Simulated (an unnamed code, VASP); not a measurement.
**GaSb in VASP and in the unnamed code**

```
Ga Sb
1.0
     0.00000    3.02925    3.26227
     3.02925    0.00000    3.26227
     3.02925    3.02925    0.00000
Ga Sb
1 1
Direct
  0.00000 0.00000 0.00000
  0.75000 0.75000 0.75000
```

Change from the starting cell: strain -0.025 along x and y, +0.050 along z, atoms carried along.

Alike in both runs: task single point; functional PBE; k mesh 16 × 16 × 16; occupations gaussian, width 0.15 eV; no spin polarisation.

|  | VASP | unnamed code |
| --- | --- | --- |
| version | VASP 6.6.1 | unnamed code |
| potentials or method | VASP PAW PBE potentials, release 64 (Ga_d, Sb) | scalar-relativistic, plane waves, PAW |
| plane-wave cutoff (eV) | 520 | 420 |
| valence electrons in the cell | 18 | 28 |

VASP gave:

| Item | Value |
| --- | --- |
| gap on the k mesh at the Fermi level (eV) | none |
| pressure (GPa) | 0.1 |
| traceless stress, the component that is largest in VASP (GPa) | -2.31 |

Problem. What did the unnamed code give for the same quantities?

Solution. gap on the k mesh at the Fermi level (eV): none; pressure (GPa): 0.1; traceless stress, the component that is largest in VASP (GPa): -2.32.

A gap of «none» marks a metal or a gap that the smearing closes. The functional is the same, so the differences come from potentials, cutoffs and numerics. VASP's potentials hold 18 valence electrons a cell and the unnamed code's 28, so a difference there can come from the potentials and not from the codes.

Spin-orbit coupling is off throughout.

Cost of the runs:

- unnamed code: 39 s of wall time on 2 threads of an Intel Xeon at 2.5 GHz (Skylake/Cascade Lake), started by `dft run input.yaml --threads 2 --pin off --max-ram 5120MiB --backend cpu --events-out ev --progress --plain --runs-dir out`.

Each run was timed once on a shared host, so it is rough. A run may also have computed things that aren't shown. The unnamed code was a development build.
